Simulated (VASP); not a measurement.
Crystal: Mn.

```
Mn
1.0
    -1.43214    1.43214    1.43214
     1.43214   -1.43214    1.43214
     1.43214    1.43214   -1.43214
Mn
1
Direct
  0.00000 0.00000 0.00000
```

```yaml
Program: VASP 6.6.1
Task: relaxation of cell and atoms
Functional: LDA
Potentials_or_basis: VASP PAW LDA potentials, release 64 (Mn_pv)
Cutoff: 600 eV
k_mesh: 15 × 15 × 15
Occupations: fermi-dirac, width 0.1 eV
Spin: no spin polarisation
```

At the start: pressure -34.5 GPa; volume 11.75 Å³/atom.

Task: Where does the relaxation end?

Result: Over 5 steps the energy falls by 198.5 meV/atom and the volume is 10.14 Å³/atom (-13.7 %); space group Im-3m (No. 229, to 0.05 Å).

The path:
```
step  energy change (eV)  largest force (eV/Å)  pressure (GPa)  volume (Å³)
   1              0.0000                0.0000          -34.48        11.75
   2              0.5536                0.0000          136.99         7.95
   3             -0.1973                0.0000           -3.77        10.25
   4             -0.1984                0.0000           -0.85        10.17
   5             -0.1985                0.0000            0.12        10.14
```

Final structure:
```cif
data_structure
_symmetry_space_group_name_H-M 'P 1'
_symmetry_Int_Tables_number 1
_cell_length_a 2.3615
_cell_length_b 2.3615
_cell_length_c 2.3615
_cell_angle_alpha 109.471
_cell_angle_beta 109.471
_cell_angle_gamma 109.471
_cell_volume 10.14
loop_
_atom_site_label
_atom_site_type_symbol
_atom_site_fract_x
_atom_site_fract_y
_atom_site_fract_z
_atom_site_occupancy
Mn1 Mn 0.00000 0.00000 0.00000 1
```

Caveat: the run has no spin polarisation.

Time and hardware: the LDA cell relaxation behind this took 79 s of wall time on one MPI rank of AMD EPYC 7R13. Launch command: `mpirun -np 1 vasp_std > vasp.out`. The host was shared with other jobs.
